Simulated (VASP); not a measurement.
Wanted: the native input for a VASP 6.6.1 run.

- Task: single point
- Functional: PBE
- Dispersion: D3(BJ)
- Potentials or basis: VASP PAW PBE potentials, release 64 (Ge_d, Sb)
- Cutoff: 410 eV
- k mesh: 9 × 9 × 1
- Occupations: gaussian, width 0.1 eV
- Spin: no spin polarisation
- Dipole correction: yes
- Further INCAR settings: ALGO = Normal; EDIFF = 1e-06; NBANDS = 27; NELMDL = -8

The structure of GeSb lies in POSCAR:

```
GeSb
1.0
    4.0457706693      0.0000000000      0.0000000000
   -2.0228853346      3.5037401775      0.0000000000
    0.0000000000      0.0000000000     19.8341998421
Ge Sb
2 2
Direct
    0.3333333333      0.6666666667      0.2613798927
    0.6666666667      0.3333333333      0.2268808440
    1.3333333333     -0.3333333333      0.5346421800
    1.0000000000      0.0000000000      0.4514556220
```

This cell differs from its parent crystal: layers slid over each other.

The input as run:

INCAR

```
ALGO     = Normal         # electronic algorithm
DIPOL    = 0.5 0.5 0.369
EDIFF    = 1E-6           # SCF threshold, eV
ENCUT    = 410            # plane-wave cutoff, eV
GGA      = PE             # functional
GGA_COMPAT= False        
IDIPOL   = 3            
ISIF     = 2              # what is computed and relaxed
ISMEAR   = 0              # smearing method
IVDW     = 12             # dispersion correction
LASPH    = True           # aspherical terms in the spheres
LCHARG   = True           # write CHGCAR
LDIPOL   = True         
LELF     = True           # ELF
LREAL    = False          # projectors in reciprocal space
LVACPOTAV= True         
LVHAR    = True         
LWAVE    = False          # write WAVECAR
NBANDS   = 27             # bands
NELM     = 120            # most SCF steps
NELMDL   = -8           
PREC     = Accurate       # precision mode
SIGMA    = 0.1            # smearing width, eV
```

KPOINTS

```
k-points
0
Gamma
  9 9 1
```

Potentials or basis: VASP PAW PBE potentials, release 64 (Ge_d, Sb).

Run with:

```console
$ cat potpaw_PBE.64/Ge_d/POTCAR potpaw_PBE.64/Sb/POTCAR > POTCAR
$ mpirun -np 1 vasp_std > vasp.out
```

It gave:

- Largest force: 0.334 eV/Å
- Band gap on the k mesh: 0.01 eV
- Dispersion energy per atom: -0.249 eV

Caveat: the cell differs from its parent crystal (layers slid over each other); spin-orbit coupling is left out, which moves the levels of the heavy elements.

Wall time 3.6 min on 1 thread of Intel Xeon 8481C, on a shared host, peak memory 0.35 GiB.
